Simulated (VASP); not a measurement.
# Sr2TlO2 (P-3m1) in VASP: notebook

Sr2TlO2 is run at these levels: PBE; tasks: single point, relaxation of cell and atoms.

Everything below comes from runs of VASP 6.6.1. Logs are shortened: lines on timing, memory, paths and dates and some standing lists are left out, and cuts for length are marked.

### 1 The cell of the first run

The structure is trigonal, space group P-3m1 (No. 164). Conventional cell: a = 4.126 Å, b = 4.126 Å, c = 9.220 Å, α = 90.00°, β = 90.00°, γ = 120.00°. Within 3.2 Å of Sr (site symmetry 3m) lie 4 O at 2.39 to 2.50 Å. Tl (site symmetry -3m) has 6 Sr at 4.06 Å and 6 Tl at 4.13 Å and 6 O at 4.18 Å within 5.3 Å. O (site symmetry 3m) has 4 Sr at 2.39 to 2.50 Å within 3.2 Å.

### 2 Single point, PBE

INCAR reads:

```
ALGO = Normal ; EDIFF = 1E-6
ENCUT = 600 ; GGA = PE
GGA_COMPAT = F ; ISIF = 2
ISMEAR = 0 ; LASPH = T
LCHARG = F ; LREAL = F
LWAVE = F ; NBANDS = 30
NELM = 120 ; PREC = Accurate
SIGMA = 0.1
```

KPOINTS reads:

```
k-points
0
Gamma
  12 12 4
```

POSCAR reads:

```
Sr2TlO2
1.0
    4.1263019539      0.0000000000      0.0000000000
   -2.0631509770      3.5734823158      0.0000000000
    0.0000000000      0.0000000000      9.2198939390
Sr Tl O
2 1 2
Direct
    0.3333333333      0.6666666667      0.3559952590
    0.6666666667      0.3333333333      0.6440047410
    0.0000000000      0.0000000000      0.0000000000
    0.3333333333      0.6666666667      0.6270988820
    0.6666666667      0.3333333333      0.3729011180
```

Potentials or basis: VASP PAW PBE potentials, release 64 (Sr_sv, Tl_d, O).

The run is started by

```
> cat potpaw_PBE.64/Sr_sv/POTCAR potpaw_PBE.64/Tl_d/POTCAR potpaw_PBE.64/O/POTCAR > POTCAR
> mpirun -np 1 vasp_std > vasp.out
```

OUTCAR:

```text
EDIFF = 1E-6
   ENCUT = 600
   GGA = PE
   ISIF = 2
   ISMEAR = 0
   LASPH = T
   LREAL = F
   NELM = 120
   PREC = Accurate

 ion  position               nearest neighbor table
   1  0.333  0.667  0.356-   5 2.39   5 2.39   5 2.39   4 2.50   2 3.57   2 3.57   2 3.57   3 4.06
                             3 4.06   3 4.06
   2  0.667  0.333  0.644-   4 2.39   4 2.39   4 2.39   5 2.50   1 3.57   1 3.57   1 3.57   3 4.06
                             3 4.06   3 4.06
   3  0.000  0.000  0.000-   1 4.06   2 4.06   2 4.06   1 4.06   2 4.06   1 4.06
   4  0.333  0.667  0.627-   2 2.39   2 2.39   2 2.39   1 2.50
   5  0.667  0.333  0.373-   1 2.39   1 2.39   1 2.39   2 2.50

  LATTYP: Found a hexagonal cell.
 ALAT       =     4.1263019539
 C/A-ratio  =     2.2344205640

  Lattice vectors:

 A1 = (   4.1263019539,   0.0000000000,   0.0000000000)
 A2 = (  -2.0631509770,   3.5734823158,   0.0000000000)
 A3 = (   0.0000000000,   0.0000000000,   9.2198939390)

Analysis of symmetry for initial positions (statically):
=====================================================================
 Subroutine PRICEL returns:
 Original cell was already a primitive cell.

 Routine SETGRP: Setting up the symmetry group for a
 hexagonal supercell.

 Subroutine GETGRP returns: Found 12 space group operations
 (whereof 12 operations were pure point group operations)
 out of a pool of 24 trial point group operations.

The static configuration has the point symmetry D_3d.

Analysis of symmetry for dynamics (positions and initial velocities):
=====================================================================
 Subroutine PRICEL returns:
 Original cell was already a primitive cell.

 Routine SETGRP: Setting up the symmetry group for a
 hexagonal supercell.

 Subroutine GETGRP returns: Found 12 space group operations
 (whereof 12 operations were pure point group operations)
 out of a pool of 24 trial point group operations.

The dynamic configuration has the point symmetry D_3d.

 Subroutine INISYM returns: Found 12 space group operations
 (whereof 12 operations are pure point group operations),
 and found     1 'primitive' translations

----------------------------------------------------------------------------------------

                                     Primitive cell

  volume of cell :     135.9498

  direct lattice vectors                    reciprocal lattice vectors
     4.126301954  0.000000000  0.000000000     0.242347751  0.139919539  0.000000000
    -2.063150977  3.573482316  0.000000000     0.000000000  0.279839079  0.000000000
     0.000000000  0.000000000  9.219893939     0.000000000  0.000000000  0.108461118

  length of vectors
     4.126301954  4.126301954  9.219893939     0.279839079  0.279839079  0.108461118

  position of ions in fractional coordinates (direct lattice)
     0.333333333  0.666666667  0.355995259
     0.666666667  0.333333333  0.644004741
     0.000000000  0.000000000  0.000000000
     0.333333333  0.666666667  0.627098882
     0.666666667  0.333333333  0.372901118

  ion indices of the primitive-cell ions
   primitive index   ion index
                 1           1
                 2           2
                 3           3
                 4           4
                 5           5

----------------------------------------------------------------------------------------

 KPOINTS: k-points

Automatic generation of k-mesh.
 Grid dimensions read from file:
 generate k-points for:   12   12    4

 Generating k-lattice:

  Cartesian coordinates                     Fractional coordinates (reciprocal lattice)
     0.020195646  0.011659962  0.000000000     0.083333333  0.000000000  0.000000000
     0.000000000  0.023319923  0.000000000     0.000000000  0.083333333  0.000000000
     0.000000000  0.000000000  0.027115279     0.000000000  0.000000000  0.250000000

  Length of vectors
     0.023319923  0.023319923  0.027115279

  Shift w.r.t. Gamma in fractional coordinates (k-lattice)
     0.000000000  0.000000000  0.000000000

 Subroutine IBZKPT returns following result:
 ===========================================

 Found     69 irreducible k-points:

 Following reciprocal coordinates:
            Coordinates               Weight
  0.000000  0.000000  0.000000      1.000000
  0.083333 -0.000000  0.000000      6.000000
  0.166667 -0.000000  0.000000      6.000000
  0.250000  0.000000  0.000000      6.000000
  0.333333 -0.000000  0.000000      6.000000
  0.416667 -0.000000  0.000000      6.000000
[... 16 lines left out ...]
  0.166667 -0.000000  0.250000      6.000000
  0.000000  0.166667  0.250000      6.000000
 [... further k-points ...]
   k-points           NKPTS =     69   k-points in BZ     NKDIM =     69   number of bands    NBANDS=     30
   number of dos      NEDOS =    301   number of ions     NIONS =      5
   total plane-waves  NPLWV = 103680
   dimension x,y,z NGX =    36 NGY =   36 NGZ =   80
   dimension x,y,z NGXF=    72 NGYF=   72 NGZF=  160
   ions per type =               2   1   2
   NGX,Y,Z   is equivalent  to a cutoff of  14.50, 14.50, 14.42 a.u.
   NGXF,Y,Z  is equivalent  to a cutoff of  29.01, 29.01, 28.85 a.u.
 SYSTEM =  unknown system
   PREC   = accura    normal or accurate (medium, high low for compatibility)
   ISTART =      0    job   : 0-new  1-cont  2-samecut
   ICHARG =      2    charge: 1-file 2-atom 10-const
   ISPIN  =      1    spin polarized calculation?
   LNONCOLLINEAR =      F non collinear calculations
   LSORBIT =      F    spin-orbit coupling
   LASPH  =      T    aspherical Exc in radial PAW
   ENCUT  =  600.0 eV  44.10 Ry    6.64 a.u.   8.24  8.24 18.41*2*pi/ulx,y,z
   NELM   =    120;   NELMIN=  2; NELMDL= -5     # of ELM steps
   EDIFF  = 0.1E-05   stopping-criterion for ELM
   LREAL  =      F    real-space projection
   EDIFFG = 0.1E-04   stopping-criterion for IOM
   NSW    =      0    number of steps for IOM
   IBRION =     -1    ionic relax: 0-MD 1-quasi-New 2-CG
   NFREE  =      0    steps in history (QN), initial steepest desc. (CG)
   ISIF   =      2    stress and relaxation
   ISYM   =      2    0-nonsym 1-usesym 2-fastsym
   POTIM  = 0.5000    time-step for ionic-motion
   TEBEG  =    0.0;   TEEND  =   0.0 temperature during run
   PSTRESS=    0.0 pullay stress
   NELECT =      45.0000    total number of electrons
   NUPDOWN=      -1.0000    fix difference up-down
   EMIN   =  10.00;   EMAX   =-10.00  energy-range for DOS
   EFERMI =   0.00;   METHOD = LEGACY
   ISMEAR =     0;   SIGMA  =   0.10  broadening in eV -4-tet -1-fermi 0-gaus
   EFERMI_NEDOS =   21; number of points for ismear=-14 and -15
   IALGO  =     38    algorithm
   IMIX   =      4    mixing-type and parameters
     AMIX     =   0.40;   BMIX     =  1.00
     AMIX_MAG =   1.60;   BMIX_MAG =  1.00
  volume/ion in A,a.u.               =      27.19       183.49
  Fermi-wavevector in a.u.,A,eV,Ry     =   1.132451  2.140022 17.448732  1.282446
  Thomas-Fermi vector in A             =   2.269152
   LORBIT       =      0    0 simple, 1 ext, 2 COOP (PROOUT), +10 PAW based schemes
   GGA     = PE    functional components
   LHFCALC =     F    Hartree Fock is set to
   AEXX    =    0.0000 exact exchange contribution
   IVDW    =     0    specifies the selected vdW correction
   LEPSILON=     F    determine dielectric tensor
   LRPA    =     F    only Hartree local field effects (RPA)
 non-spin polarized calculation
 Gauss-broadening in eV      SIGMA  =   0.10
  energy-cutoff  :      600.00
  volume of cell :      135.95
 maximum number of plane-waves:      4572
 NGX is ok and might be reduce to    36

 number of electron      44.9999999 magnetization

 Free energy of the ion-electron system (eV)
  ---------------------------------------------------
  ext. energy  EPLUGINS =         0.00000000
  ---------------------------------------------------
  free energy    TOTEN  =       -24.76817938 eV

  energy without entropy =      -24.76374426  energy(sigma->0) =      -24.76596182

 E-fermi :   1.8896     XC(G=0):  -8.3422

 val. band max:        1.8285429370   @ k =   0.1667  -0.0000   0.5000
 cond. band min:       1.8933255156   @ k =   0.0000   0.0000   0.2500
 fundamental gap:      0.0647825786
 Fermi energy:         1.8896114441

 k-point     1 :       0.0000    0.0000    0.0000
  band No.  band energies     occupation
      1     -31.4228      2.00000
      2     -31.3355      2.00000
      3     -14.7475      2.00000
      4     -14.2614      2.00000
      5     -13.4408      2.00000
      6     -13.4408      2.00000
[... 22 lines left out ...]
     29       8.1092      0.00000
     30       8.1092      0.00000

 k-point     2 :       0.0833   -0.0000    0.0000
  band No.  band energies     occupation
      1     -31.4196      2.00000
      2     -31.3349      2.00000
      3     -14.8064      2.00000
      4     -14.4174      2.00000
      5     -13.4502      2.00000
      6     -13.4501      2.00000
[... 22 lines left out ...]
     29       8.1767      0.00000
     30       8.2266      0.00000

 k-point     3 :       0.1667   -0.0000    0.0000
  band No.  band energies     occupation
      1     -31.4106      2.00000
      2     -31.3335      2.00000
      3     -14.9603      2.00000
      4     -14.7163      2.00000
      5     -13.5681      2.00000
      6     -13.4750      2.00000
[... 22 lines left out ...]
     29       8.1948      0.00000
     30       8.4554      0.00000

 k-point     4 :       0.2500    0.0000    0.0000
  band No.  band energies     occupation
      1     -31.3975      2.00000
      2     -31.3323      2.00000
      3     -15.1516      2.00000
      4     -15.0091      2.00000
      5     -13.6094      2.00000
      6     -13.5077      2.00000
[... 616 lines left out ...]
     29       8.0408      0.00000
     30       8.4821      0.00000

 k-point    23 :       0.1667   -0.0000    0.2500
  band No.  band energies     occupation
      1     -31.4106      2.00000
      2     -31.3335      2.00000
      3     -14.9603      2.00000
      4     -14.7166      2.00000
      5     -13.5672      2.00000
      6     -13.4750      2.00000
[... 22 lines left out ...]
     29       8.0827      0.00000
     30       8.4185      0.00000

 k-point    24 :       0.0000    0.1667    0.2500
  band No.  band energies     occupation
      1     -31.4106      2.00000
      2     -31.3335      2.00000
      3     -14.9603      2.00000
      4     -14.7167      2.00000
      5     -13.5669      2.00000
      6     -13.4751      2.00000
[... 22 lines left out ...]
     29       7.9067      0.00000
     30       8.3706      0.00000

 [... further k-points ...]
[... 5 lines left out ...]
  --------------------------------------------------------------------------------------
  -------------------------------------------------------------------------------------
  Total        0.3073975      0.3073975      0.1173130     -0.0000000     -0.0000000      0.0000000
  in kB        3.6226997      3.6226997      1.3825411     -0.0000000     -0.0000000      0.0000000
  external PRESSURE =       2.8759802 kB  Pullay stress =       0.0000000 kB

 VOLUME and BASIS-vectors are now :
 -----------------------------------------------------------------------------
  energy-cutoff  :      600.00
  volume of cell :      135.95
      direct lattice vectors                 reciprocal lattice vectors
     4.126301954  0.000000000  0.000000000     0.242347751  0.139919539  0.000000000
    -2.063150977  3.573482316  0.000000000     0.000000000  0.279839079  0.000000000
     0.000000000  0.000000000  9.219893939     0.000000000  0.000000000  0.108461118

 POSITION                                       TOTAL-FORCE (eV/Angst)
 -----------------------------------------------------------------------------------
     -0.00000      2.38232      3.28224        -0.000000      0.000000     -0.048928
      2.06315      1.19116      5.93766         0.000000      0.000000      0.048928
      0.00000      0.00000      0.00000         0.000000      0.000000      0.000000
     -0.00000      2.38232      5.78179        -0.000000      0.000000      0.011365
      2.06315      1.19116      3.43811         0.000000     -0.000000     -0.011365
 -----------------------------------------------------------------------------------
    total drift:                               -0.000000      0.000000      0.000000

  FREE ENERGIE OF THE ION-ELECTRON SYSTEM (eV)
  ---------------------------------------------------
  free  energy   TOTEN  =       -24.7681793814 eV

  energy  without entropy=      -24.7637442608  energy(sigma->0) =      -24.76596182
```

Run time: 2.9 min. Hardware: 1 thread of Intel Xeon 6975P-C (Granite Rapids), shared host; peak memory 0.53 GiB.

Results:

```yaml
Free_energy: -24.7682 eV
Pressure: 0.3 GPa
Largest_force: 0.049 eV/Å
Band_gap_on_the_k_mesh: zero (an odd number of electrons rules out a gap without spin polarisation)
```

Forces in eV/Å, atoms in the order of the input:
```
Sr   0.000  0.000 -0.049
Sr   0.000  0.000  0.049
Tl   0.000  0.000  0.000
O    0.000  0.000  0.011
O    0.000  0.000 -0.011
```

Stress tensor (GPa, compression positive):
```
0.36 0.00 0.00
0.00 0.36 0.00
0.00 0.00 0.14
```

Levels at points of the mesh, in eV from the Fermi level:
| k point | band 20 | band 21 | band 22 | band 23 | band 24 | band 25 |
| --- | --- | --- | --- | --- | --- | --- |
| (0.00, 0.00, 0.00) | -1.95 | -1.93 | -1.65 | 0.41 | 2.70 | 4.95 |
| (0.50, 0.00, 0.00) | -1.52 | -1.27 | -1.06 | -0.90 | 1.34 | 3.07 |
| (0.00, 0.00, 0.50) | -1.96 | -1.76 | -1.36 | -0.44 | 3.67 | 4.43 |
| (0.50, 0.00, 0.50) | -1.68 | -1.27 | -1.06 | -0.63 | 1.17 | 3.17 |

Caveat: spin-orbit coupling is left out, which moves the levels of the heavy elements.

### 3 Relaxation of cell and atoms, PBE

This run uses another cell than the first one, of 27.02 Å³/atom.

INCAR reads:

```
SYSTEM = Sr2TlO2
PREC     = Accurate       ! precision mode
ENCUT    = 600            ! plane-wave cutoff, eV
EDIFF    = 1E-7           ! SCF threshold, eV
ISMEAR   = 0              ! smearing method
SIGMA    = 0.1            ! smearing width, eV
LREAL    = .FALSE.        ! projectors in reciprocal space
LASPH    = .TRUE.         ! aspherical terms in the spheres
NELM     = 120            ! most SCF steps
ALGO     = Normal         ! electronic algorithm
ISIF     = 3              ! what is computed and relaxed
LWAVE    = .FALSE.        ! write WAVECAR
LCHARG   = .FALSE.        ! write CHGCAR
GGA      = PE             ! functional
IBRION   = 2              ! ionic algorithm
NSW      = 100            ! ionic steps
EDIFFG   = -0.01          ! ionic threshold
GGA_COMPAT= .FALSE.      
NELMIN   = 4
```

KPOINTS reads:

```
regular mesh
0
G
  12 12 4
  0 0 0
```

POSCAR reads:

```
Sr2TlO2
1.0
    4.1249507456      0.0000000000      0.0000000000
   -2.0624753728      3.5723121351      0.0000000000
    0.0000000000      0.0000000000      9.1688493164
Sr Tl O
2 1 2
Direct
    0.3333333333      0.6666666667      0.3553432180
    0.6666666667      0.3333333333      0.6446567820
    0.0000000000      0.0000000000      0.0000000000
    0.3333333333      0.6666666667      0.6277215083
    0.6666666667      0.3333333333      0.3722784917
```

Potentials or basis: VASP PAW PBE potentials, release 64 (Sr_sv, Tl_d, O).

The run is started by

```
> cat potpaw_PBE.64/Sr_sv/POTCAR potpaw_PBE.64/Tl_d/POTCAR potpaw_PBE.64/O/POTCAR > POTCAR
> mpirun -np 1 vasp_std > vasp.out
```

OUTCAR:

```text
SYSTEM = Sr2TlO2
   PREC = Accurate
   ENCUT = 600
   EDIFF = 1E-7
   ISMEAR = 0
   LREAL = .FALSE.
   LASPH = .TRUE.
   NELM = 120
   ISIF = 3
   GGA = PE
   IBRION = 2
   NSW = 100
   EDIFFG = -0.01
   NELMIN = 4

 ion  position               nearest neighbor table
   1  0.333  0.667  0.355-   5 2.39   5 2.39   5 2.39   4 2.50   2 3.56   2 3.56   2 3.56   3 4.04
                             3 4.04   3 4.04
   2  0.667  0.333  0.645-   4 2.39   4 2.39   4 2.39   5 2.50   1 3.56   1 3.56   1 3.56   3 4.04
                             3 4.04   3 4.04
   3  0.000  0.000  0.000-   1 4.04   2 4.04   2 4.04   1 4.04   2 4.04   1 4.04
   4  0.333  0.667  0.628-   2 2.39   2 2.39   2 2.39   1 2.50
   5  0.667  0.333  0.372-   1 2.39   1 2.39   1 2.39   2 2.50

  LATTYP: Found a hexagonal cell.
 ALAT       =     4.1249507456
 C/A-ratio  =     2.2227778904

  Lattice vectors:

 A1 = (   4.1249507456,   0.0000000000,   0.0000000000)
 A2 = (  -2.0624753728,   3.5723121351,   0.0000000000)
 A3 = (   0.0000000000,   0.0000000000,   9.1688493164)

Analysis of symmetry for initial positions (statically):
=====================================================================
[... 181 lines left out ...]

------------------------ aborting loop because EDIFF is reached ----------------------------------------

  FORCE on cell =-STRESS in cart. coord.  units (eV):
  Direction    XX          YY          ZZ          XY          YZ          ZX
  --------------------------------------------------------------------------------------
  -------------------------------------------------------------------------------------
  Total        0.3725072      0.3725072      0.2117676      0.0000000      0.0000000      0.0000000
  in kB        4.4173544      4.4173544      2.5112335      0.0000000      0.0000000      0.0000000
  external PRESSURE =       3.7819808 kB  Pullay stress =       0.0000000 kB
[... 65 lines left out ...]
--------------------------------------- Ionic step        3  -------------------------------------------

 number of electron      45.0000001 magnetization

 Free energy of the ion-electron system (eV)
  ---------------------------------------------------
  ext. energy  EPLUGINS =         0.00000000
  ---------------------------------------------------
  free energy    TOTEN  =       -24.76867841 eV

  energy without entropy =      -24.76428052  energy(sigma->0) =      -24.76647947

 E-fermi :   1.8953     XC(G=0):  -8.3426

 val. band max:        1.8407082386   @ k =   0.1667   0.0000   0.5000
 cond. band min:       1.9076803787   @ k =   0.0000   0.0000   0.2500
 fundamental gap:      0.0669721401
 Fermi energy:         1.8953101650

 k-point     1 :       0.0000    0.0000    0.0000
  band No.  band energies     occupation
      1     -31.4545      2.00000
      2     -31.3699      2.00000
      3     -14.7487      2.00000
      4     -14.2610      2.00000
      5     -13.4708      2.00000
      6     -13.4708      2.00000
[... 709 lines left out ...]
     26       6.1551      0.00000
     27       7.1612      0.00000

 [... further k-points ...]
[... 5 lines left out ...]
  --------------------------------------------------------------------------------------
  -------------------------------------------------------------------------------------
  Total       -0.0057332     -0.0057332      0.0125300      0.0000000      0.0000000      0.0000000
  in kB       -0.0674911     -0.0674911      0.1475023      0.0000000      0.0000000      0.0000000
  external PRESSURE =       0.0041734 kB  Pullay stress =       0.0000000 kB
[... 20 lines left out ...]
  FREE ENERGIE OF THE ION-ELECTRON SYSTEM (eV)
  ---------------------------------------------------
  free  energy   TOTEN  =       -24.7686784138 eV

  energy  without entropy=      -24.7642805176  energy(sigma->0) =      -24.76647947

 reached required accuracy - stopping structural energy minimisation
```

Run time: 6.4 min. Hardware: 1 thread of Intel Xeon 6975P-C (Granite Rapids), shared host; peak memory 0.55 GiB.

Results:

* Free energy: -24.7687 eV
* Relaxed volume: 27.22 Å³/atom
* Relaxed cell: a = 4.137 Å, b = 4.137 Å, c = 9.184 Å, α = 90.00°, β = 90.00°, γ = 120.00°
* Space group after relaxing (to 0.1 Å): P-3m1 (No. 164)
* Energy gained by relaxing: 0.3 meV/atom
* Ionic steps: 3
* Pressure after relaxing: 0.0 GPa
* Largest force after relaxing: 0.006 eV/Å
* Band gap on the k mesh: zero (an odd number of electrons rules out a gap without spin polarisation)

Forces on the atoms (eV/Å):
```
Sr   0.000  0.000 -0.002
Sr   0.000  0.000  0.002
Tl   0.000  0.000  0.000
O    0.000  0.000  0.006
O    0.000  0.000 -0.006
```

The path:
```tsv
step	energy change (eV)	largest force (eV/Å)	pressure (GPa)	volume (Å³)
1	0.0000	0.0592	0.38	135.11
2	-0.0013	0.0123	-0.09	136.36
3	-0.0014	0.0057	0.00	136.10
```

Final structure:
```
Sr Tl O
1.0
     4.13673    0.00000    0.00000
    -2.06836    3.58251    0.00000
     0.00000    0.00000    9.18373
Sr Tl O
2 1 2
Direct
  0.33333 0.66667 0.35510
  0.66667 0.33333 0.64490
  0.00000 0.00000 0.00000
  0.33333 0.66667 0.62778
  0.66667 0.33333 0.37222
```

Caveat: spin-orbit coupling is left out, which moves the levels of the heavy elements.

The gap in the log of VASP goes by the Fermi energy; the results here count the filled bands.